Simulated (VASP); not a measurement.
HfO2, 24 atoms in the cell. The cell holds a slab with vacuum, 24 atoms: a = 7.209 Å, b = 5.098 Å, c = 21.407 Å, α = 90.00°, β = 90.00°, γ = 90.00°. 

* Program: VASP 6.6.1
* Task: relaxation of the atoms
* Functional: PBE
* Potentials or basis: VASP PAW PBE potentials, release 64 (Hf_pv, O)
* Cutoff: 520 eV
* k mesh: 2 × 3 × 1
* Occupations: gaussian, width 0.05 eV
* Spin: no spin polarisation
* Dipole correction: yes
* Atoms held fixed (from 0): [0, 1, 2, 3, 8, 9, 10, 11, 12, 13, 14, 15]
* Further INCAR settings: LREAL = Auto; ALGO = Normal; EDIFF = 1e-06; IBRION = 2; EDIFFG = -0.03; NSW = 90

Potentials or basis: VASP PAW PBE potentials, release 64 (Hf_pv, O).

The run is started by

```sh
$ cat potpaw_PBE.64/Hf_pv/POTCAR potpaw_PBE.64/O/POTCAR > POTCAR
$ mpirun -np 4 vasp_std > vasp.out
```

Hardware: 4 MPI ranks on AMD EPYC 7R13 Processor (Zen 3), on a shared host.

Problem. How long does it take, and how much memory?

Solution. Wall time 20 min on 4 MPI ranks on AMD EPYC 7R13 Processor (Zen 3), with other jobs on the host, peak memory 0.54 GiB a rank. Counts: scf iterations 150, k points 4, ion steps 10.
